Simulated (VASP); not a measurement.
# Si (a cell with a defect) in VASP: single point with PBEsol

Aim: the single point of Si (a cell with a defect) with PBEsol.

All numbers are computed with VASP 6.6.1; they aren't measurements. Logs are shortened: lines on timing, memory, paths and dates and some standing lists are left out, and cuts for length are marked.

## (1) The cell of the first run

The cell holds a defect, 63 atoms: a = 10.866 Å, b = 10.866 Å, c = 10.866 Å, α = 90.00°, β = 90.00°, γ = 90.00°.

## (2) Single point, PBEsol

File INCAR:

```
SYSTEM = Si
  ALGO = Normal
  EDIFF = 1E-6
  ENCUT = 400
  GGA = PS
  GGA_COMPAT = .False.
  ISIF = 2
  ISMEAR = -1
  LASPH = .True.
  LCHARG = .False.
  LREAL = Auto
  LWAVE = .False.
  NBANDS = 163
  NELM = 120
  PREC = Accurate
  SIGMA = 0.05
```

File KPOINTS:

```
k-points
0
Gamma
  1 1 1
  0 0 0
```

File POSCAR:

```
Si
1.0
   10.8655790000      0.0000000000      0.0000000000
    0.0000000000     10.8655790000      0.0000000000
    0.0000000000      0.0000000000     10.8655790000
Si
63
Direct
    0.0002700000      0.0005600000      0.0008200000
    0.9994200000      0.9998000000      0.5010100000
    0.9994500000      0.5007300000      0.0000900000
    0.0006000000      0.5000300000      0.5002900000
    0.5005000000      0.9996300000      0.9998800000
    0.4996600000      0.0009600000      0.5002500000
    0.4996700000      0.4999900000      0.0012200000
    0.1250500000      0.1254000000      0.1256600000
    0.1258600000      0.1261000000      0.6239100000
    0.1258600000      0.6236500000      0.1263700000
    0.1254000000      0.6256800000      0.6259400000
    0.6232800000      0.1261000000      0.1263800000
    0.6253400000      0.1257100000      0.6259400000
    0.6253400000      0.6256800000      0.1259700000
    0.5218600000      0.5226400000      0.5228400000
    0.2503000000      0.2505600000      0.0003000000
    0.2521800000      0.2525200000      0.5017800000
    0.2526000000      0.7505700000      0.9987200000
    0.2522000000      0.7468700000      0.4989000000
    0.7503000000      0.2528000000      0.9988400000
    0.7464500000      0.2526500000      0.4989900000
    0.7500600000      0.7504600000      0.0005600000
    0.7411600000      0.7415900000      0.5166400000
    0.3746100000      0.3749200000      0.1267600000
    0.3819200000      0.3823000000      0.6179300000
    0.3762000000      0.8744700000      0.1261600000
    0.3804000000      0.8691600000      0.6234900000
    0.8741000000      0.3765200000      0.1262600000
    0.8689700000      0.3806500000      0.6235900000
    0.8746300000      0.8749800000      0.1263000000
    0.8732600000      0.8735900000      0.6257600000
    0.2502900000      0.0000500000      0.2508200000
    0.2526100000      0.9984600000      0.7508400000
    0.2521700000      0.5015000000      0.2527700000
    0.2522100000      0.4986400000      0.7471200000
    0.7502900000      0.9985600000      0.2530900000
    0.7500600000      0.0002900000      0.7507100000
    0.7464600000      0.4987200000      0.2529000000
    0.7412700000      0.5163500000      0.7419500000
    0.3746000000      0.1265100000      0.3751800000
    0.3762100000      0.1259100000      0.8747100000
    0.3818900000      0.6176800000      0.3825200000
    0.3804100000      0.6232300000      0.8694200000
    0.8740900000      0.1260000000      0.3767900000
    0.8746300000      0.1260200000      0.8752400000
    0.8689500000      0.6233200000      0.3809300000
    0.8733100000      0.6255200000      0.8739000000
    0.9997000000      0.2506100000      0.2508800000
    0.9982300000      0.2527800000      0.7508800000
    0.9982100000      0.7506200000      0.2530600000
    0.0000400000      0.7504400000      0.7507000000
    0.5012400000      0.2525800000      0.2528400000
    0.4983600000      0.2525900000      0.7470900000
    0.4983400000      0.7468400000      0.2528400000
    0.5163400000      0.7408700000      0.7411200000
    0.1261200000      0.3749500000      0.3752200000
    0.1255900000      0.3764600000      0.8747700000
    0.1255800000      0.8745100000      0.3767200000
    0.1257800000      0.8749700000      0.8752300000
    0.6172700000      0.3824800000      0.3827300000
    0.6229700000      0.3806100000      0.8696000000
    0.6229500000      0.8693200000      0.3808900000
    0.6250300000      0.8732700000      0.8735300000
```

Potentials or basis: VASP PAW PBE potentials, release 64 (Si).

Command:

```console
> cat potpaw_PBE.64/Si/POTCAR > POTCAR
> mpirun -np 1 vasp_gam > vasp.out
```

OUTCAR:

```text
SYSTEM = Si
   EDIFF = 1E-6
   ENCUT = 400
   GGA = PS
   ISIF = 2
   ISMEAR = -1
   LASPH = .True.
   LREAL = Auto
   NELM = 120
   PREC = Accurate

 ion  position               nearest neighbor table
   1  0.000  0.001  0.001-   8 2.35  45 2.36  59 2.36  30 2.36
   2  0.999  1.000  0.501-   9 2.36  58 2.36  44 2.36  31 2.37
   3  0.999  0.501  0.000-  10 2.36  57 2.36  28 2.36  47 2.37
   4  0.001  0.500  0.500-  46 2.35  29 2.35  56 2.36  11 2.36
   5  0.501  1.000  1.000-  26 2.36  41 2.36  12 2.36  63 2.37
   6  0.500  0.001  0.500-  62 2.35  27 2.35  40 2.36  13 2.36
   7  0.500  0.500  0.001-  61 2.35  43 2.35  24 2.36  14 2.36
   8  0.125  0.125  0.126-   1 2.35  32 2.36  16 2.36  48 2.36
   9  0.126  0.126  0.624-  17 2.35   2 2.36  49 2.39  33 2.39
  10  0.126  0.624  0.126-  34 2.35   3 2.36  18 2.39  50 2.39
  11  0.125  0.626  0.626-  51 2.35  19 2.35  35 2.35   4 2.36
  12  0.623  0.126  0.126-  52 2.35   5 2.36  36 2.39  20 2.39
  13  0.625  0.126  0.626-  37 2.35  21 2.35  53 2.35   6 2.36
  14  0.625  0.626  0.126-  22 2.35  38 2.35  54 2.35   7 2.36
  15  0.522  0.523  0.523-  42 2.39  25 2.39  60 2.39
  16  0.250  0.251  0.000-  24 2.35   8 2.36  57 2.36  41 2.36
  17  0.252  0.253  0.502-   9 2.35  40 2.35  56 2.35  25 2.36
[... 32 lines left out ...]
  50  0.998  0.751  0.253-  30 2.35  58 2.35  10 2.39  46 2.41
  51  0.000  0.750  0.751-  59 2.35  47 2.35  11 2.35  31 2.35
  52  0.501  0.253  0.253-  12 2.35  24 2.35  40 2.35  60 2.36
  53  0.498  0.253  0.747-  13 2.35  61 2.35  25 2.36  41 2.36
  54  0.498  0.747  0.253-  14 2.35  62 2.35  42 2.36  26 2.36
  55  0.516  0.741  0.741-  63 2.35  27 2.40  43 2.40
  56  0.126  0.375  0.375-  34 2.35  17 2.35  48 2.35   4 2.36
  57  0.126  0.376  0.875-  49 2.35   3 2.36  16 2.36  35 2.36
  58  0.126  0.875  0.377-  50 2.35   2 2.36  32 2.36  19 2.36
  59  0.126  0.875  0.875-  18 2.35  33 2.35  51 2.35   1 2.36
  60  0.617  0.382  0.383-  38 2.36  21 2.36  52 2.36  15 2.39
  61  0.623  0.381  0.870-   7 2.35  53 2.35  39 2.40  20 2.41
  62  0.623  0.869  0.381-   6 2.35  54 2.35  23 2.40  36 2.41
  63  0.625  0.873  0.874-  37 2.35  22 2.35  55 2.35   5 2.37

  LATTYP: Found a simple cubic cell.
 ALAT       =    10.8655790000

  Lattice vectors:

 A1 = (  10.8655790000,   0.0000000000,   0.0000000000)
 A2 = (   0.0000000000,  10.8655790000,   0.0000000000)
 A3 = (   0.0000000000,   0.0000000000,  10.8655790000)

Analysis of symmetry for initial positions (statically):
=====================================================================
 Subroutine PRICEL returns:
 Original cell was already a primitive cell.

 Routine SETGRP: Setting up the symmetry group for a
 simple cubic supercell.

 Subroutine GETGRP returns: Found  1 space group operations
 (whereof  1 operations were pure point group operations)
 out of a pool of 48 trial point group operations.

The static configuration has the point symmetry C_1 .

Analysis of symmetry for dynamics (positions and initial velocities):
=====================================================================
 Subroutine PRICEL returns:
 Original cell was already a primitive cell.

 Routine SETGRP: Setting up the symmetry group for a
 simple cubic supercell.

 Subroutine GETGRP returns: Found  1 space group operations
 (whereof  1 operations were pure point group operations)
 out of a pool of 48 trial point group operations.

The dynamic configuration has the point symmetry C_1 .

 Subroutine INISYM returns: Found  1 space group operations
 (whereof  1 operations are pure point group operations),
 and found     1 'primitive' translations

----------------------------------------------------------------------------------------

                                     Primitive cell

  volume of cell :    1282.7990

  direct lattice vectors                    reciprocal lattice vectors
    10.865579000  0.000000000  0.000000000     0.092033752  0.000000000  0.000000000
[... 138 lines left out ...]

 KPOINTS: k-points

Automatic generation of k-mesh.
 Grid dimensions read from file:
 generate k-points for:    1    1    1

 Generating k-lattice:

  Cartesian coordinates                     Fractional coordinates (reciprocal lattice)
     0.092033752  0.000000000  0.000000000     1.000000000  0.000000000  0.000000000
     0.000000000  0.092033752  0.000000000     0.000000000  1.000000000  0.000000000
     0.000000000  0.000000000  0.092033752     0.000000000  0.000000000  1.000000000

  Length of vectors
     0.092033752  0.092033752  0.092033752

  Shift w.r.t. Gamma in fractional coordinates (k-lattice)
     0.000000000  0.000000000  0.000000000

 Subroutine IBZKPT returns following result:
 ===========================================

 Found      1 irreducible k-points:

 Following reciprocal coordinates:
            Coordinates               Weight
  0.000000  0.000000  0.000000      1.000000
   k-points           NKPTS =      1   k-points in BZ     NKDIM =      1   number of bands    NBANDS=    163
   number of dos      NEDOS =    301   number of ions     NIONS =     63
   total plane-waves  NPLWV = 373248
   dimension x,y,z NGX =    72 NGY =   72 NGZ =   72
   dimension x,y,z NGXF=   144 NGYF=  144 NGZF=  144
   ions per type =              63
   NGX,Y,Z   is equivalent  to a cutoff of  11.02, 11.02, 11.02 a.u.
   NGXF,Y,Z  is equivalent  to a cutoff of  22.03, 22.03, 22.03 a.u.
 SYSTEM =  Si
   PREC   = accura    normal or accurate (medium, high low for compatibility)
   ISTART =      0    job   : 0-new  1-cont  2-samecut
   ICHARG =      2    charge: 1-file 2-atom 10-const
   ISPIN  =      1    spin polarized calculation?
   LNONCOLLINEAR =      F non collinear calculations
   LSORBIT =      F    spin-orbit coupling
   LASPH  =      T    aspherical Exc in radial PAW
   ENCUT  =  400.0 eV  29.40 Ry    5.42 a.u.  17.72 17.72 17.72*2*pi/ulx,y,z
   NELM   =    120;   NELMIN=  2; NELMDL= -5     # of ELM steps
   EDIFF  = 0.1E-05   stopping-criterion for ELM
   LREAL  =      T    real-space projection
   EDIFFG = 0.1E-04   stopping-criterion for IOM
   NSW    =      0    number of steps for IOM
   IBRION =     -1    ionic relax: 0-MD 1-quasi-New 2-CG
   NFREE  =      0    steps in history (QN), initial steepest desc. (CG)
   ISIF   =      2    stress and relaxation
   ISYM   =      2    0-nonsym 1-usesym 2-fastsym
   POTIM  = 0.5000    time-step for ionic-motion
   TEBEG  =    0.0;   TEEND  =   0.0 temperature during run
   PSTRESS=    0.0 pullay stress
   NELECT =     252.0000    total number of electrons
   NUPDOWN=      -1.0000    fix difference up-down
   EMIN   =  10.00;   EMAX   =-10.00  energy-range for DOS
   EFERMI =   0.00;   METHOD = LEGACY
   ISMEAR =    -1;   SIGMA  =   0.05  broadening in eV -4-tet -1-fermi 0-gaus
   EFERMI_NEDOS =   21; number of points for ismear=-14 and -15
   IALGO  =     38    algorithm
   IMIX   =      4    mixing-type and parameters
     AMIX     =   0.40;   BMIX     =  1.00
     AMIX_MAG =   1.60;   BMIX_MAG =  1.00
  volume/ion in A,a.u.               =      20.36       137.41
  Fermi-wavevector in a.u.,A,eV,Ry     =   0.951675  1.798406 12.322605  0.905686
  Thomas-Fermi vector in A             =   2.080167
   LORBIT       =      0    0 simple, 1 ext, 2 COOP (PROOUT), +10 PAW based schemes
   GGA     = PS    functional components
   LHFCALC =     F    Hartree Fock is set to
   AEXX    =    0.0000 exact exchange contribution
   IVDW    =     0    specifies the selected vdW correction
   LEPSILON=     F    determine dielectric tensor
   LRPA    =     F    only Hartree local field effects (RPA)
 non-spin polarized calculation
  energy-cutoff  :      400.00
  volume of cell :     1282.80
 maximum number of plane-waves:     11564
 NGX is ok and might be reduce to    70

 number of electron     251.9999978 magnetization

 Free energy of the ion-electron system (eV)
  ---------------------------------------------------
  ext. energy  EPLUGINS =         0.00000000
  ---------------------------------------------------
  free energy    TOTEN  =      -351.95210201 eV

  energy without entropy =     -351.73390473  energy(sigma->0) =     -351.84300337

 E-fermi :   6.1048     XC(G=0):  -9.4880

 val. band max:        5.3487269707   @ k =   0.0000   0.0000   0.0000
 cond. band min:       6.1053193065   @ k =   0.0000   0.0000   0.0000
 fundamental gap:      0.7565923358
 Fermi energy:         6.1047898861

 k-point     1 :       0.0000    0.0000    0.0000
  band No.  band energies     occupation
      1      -6.2511      2.00000
      2      -5.2104      2.00000
      3      -5.1968      2.00000
      4      -5.1963      2.00000
      5      -5.1641      2.00000
      6      -5.1640      2.00000
[... 130 lines left out ...]
    137       6.7692      0.00000
    138       6.7693      0.00000
 [bands above 138 left out]

------------------------ aborting loop because EDIFF is reached ----------------------------------------

  FORCE on cell =-STRESS in cart. coord.  units (eV):
  Direction    XX          YY          ZZ          XY          YZ          ZX
  --------------------------------------------------------------------------------------
  -------------------------------------------------------------------------------------
  Total       -3.8992486     -3.9955304     -3.9781765      2.7940011      2.6504612      2.8124623
  in kB       -4.8700440     -4.9902971     -4.9686225      3.4896232      3.3103462      3.5126807
  external PRESSURE =      -4.9429879 kB  Pullay stress =       0.0000000 kB

 VOLUME and BASIS-vectors are now :
 -----------------------------------------------------------------------------
  energy-cutoff  :      400.00
  volume of cell :     1282.80
      direct lattice vectors                 reciprocal lattice vectors
    10.865579000  0.000000000  0.000000000     0.092033752  0.000000000  0.000000000
     0.000000000 10.865579000  0.000000000     0.000000000  0.092033752  0.000000000
     0.000000000  0.000000000 10.865579000     0.000000000  0.000000000  0.092033752

 POSITION                                       TOTAL-FORCE (eV/Angst)
 -----------------------------------------------------------------------------------
      0.00293      0.00608      0.00891         0.018910      0.020778      0.021951
     10.85928     10.86341      5.44376         0.066406      0.067067     -0.120677
     10.85960      5.44072      0.00098         0.064947     -0.118241      0.064050
      0.00652      5.43312      5.43594        -0.030295      0.060034      0.060475
      5.43822     10.86156     10.86428        -0.124738      0.067281      0.067967
      5.42910      0.01043      5.43551         0.059741     -0.030579      0.059470
[... 55 lines left out ...]
      6.76871      9.44567      4.13859         0.117473      0.071748     -0.025090
      6.79131      9.48858      9.49141         0.215018      0.004297      0.004284
 -----------------------------------------------------------------------------------
    total drift:                                0.000403     -0.000418      0.002263

  FREE ENERGIE OF THE ION-ELECTRON SYSTEM (eV)
  ---------------------------------------------------
  free  energy   TOTEN  =      -351.9521020055 eV

  energy  without entropy=     -351.7339047334  energy(sigma->0) =     -351.84300337
```

It took 5.1 min on 1 thread of Intel Xeon (Emerald Rapids), shared host; peak memory 0.71 GiB.

Results:

- Free energy: -351.9521 eV
- Pressure: -0.5 GPa
- Largest force: 0.375 eV/Å

Forces in eV/Å, atoms in the order of the input:
```
Si   0.019  0.021  0.022
Si   0.066  0.067 -0.121
Si   0.065 -0.118  0.064
Si  -0.030  0.060  0.060
Si  -0.125  0.067  0.068
Si   0.060 -0.031  0.059
Si   0.060  0.060 -0.032
Si  -0.014 -0.015 -0.015
Si  -0.044 -0.045  0.302
Si  -0.044  0.302 -0.044
Si  -0.033 -0.070 -0.070
Si   0.307 -0.044 -0.044
Si  -0.069 -0.033 -0.069
Si  -0.069 -0.069 -0.032
Si  -0.216 -0.217 -0.217
Si  -0.048 -0.045  0.034
Si   0.015  0.016 -0.313
Si   0.021 -0.118 -0.013
Si  -0.003  0.020  0.091
Si  -0.124  0.023 -0.014
Si   0.020 -0.001  0.092
Si  -0.008 -0.006  0.056
Si  -0.049 -0.049 -0.311
Si   0.020  0.018 -0.064
Si  -0.028 -0.030  0.370
Si  -0.038 -0.013 -0.021
Si  -0.023  0.072  0.116
Si  -0.010 -0.041 -0.019
Si   0.074 -0.025  0.119
Si   0.049  0.050 -0.019
Si   0.007  0.004  0.209
Si  -0.048  0.033 -0.045
Si   0.020 -0.014 -0.119
Si   0.015 -0.312  0.016
Si  -0.003  0.092  0.021
Si  -0.123 -0.014  0.022
Si  -0.008  0.055 -0.005
Si   0.019  0.093 -0.001
Si  -0.051 -0.312 -0.051
Si   0.021 -0.064  0.018
Si  -0.037 -0.021 -0.012
Si  -0.029  0.370 -0.028
Si  -0.024  0.116  0.072
Si  -0.010 -0.020 -0.039
Si   0.050 -0.018  0.049
Si   0.074  0.119 -0.025
Si   0.008  0.208  0.007
Si   0.032 -0.047 -0.047
Si  -0.016  0.022 -0.122
Si  -0.015 -0.123  0.022
Si   0.055 -0.005 -0.005
Si  -0.314  0.016  0.017
Si   0.091 -0.001  0.020
Si   0.092  0.021 -0.002
Si  -0.311 -0.043 -0.043
Si  -0.062  0.018  0.017
Si  -0.020 -0.039 -0.011
Si  -0.020 -0.010 -0.038
Si  -0.015  0.048  0.048
Si   0.369 -0.031 -0.030
Si   0.118 -0.024  0.072
Si   0.117  0.072 -0.025
Si   0.215  0.004  0.004
```

Stress tensor (GPa, compression positive):
```
-0.49  0.35  0.35
 0.35 -0.50  0.33
 0.35  0.33 -0.50
```

Levels at points of the mesh, in eV from the Fermi level:
| k point | band 123 | band 124 | band 125 | band 126 | band 127 | band 128 |
| --- | --- | --- | --- | --- | --- | --- |
| (0.00, 0.00, 0.00) | -0.78 | -0.76 | -0.76 | 0.00 | 0.07 | 0.07 |

Caveat: the k points lie up to 0.58 Å⁻¹ apart; the PAW data sets were made with another functional, which shifts forces and pressure a little.
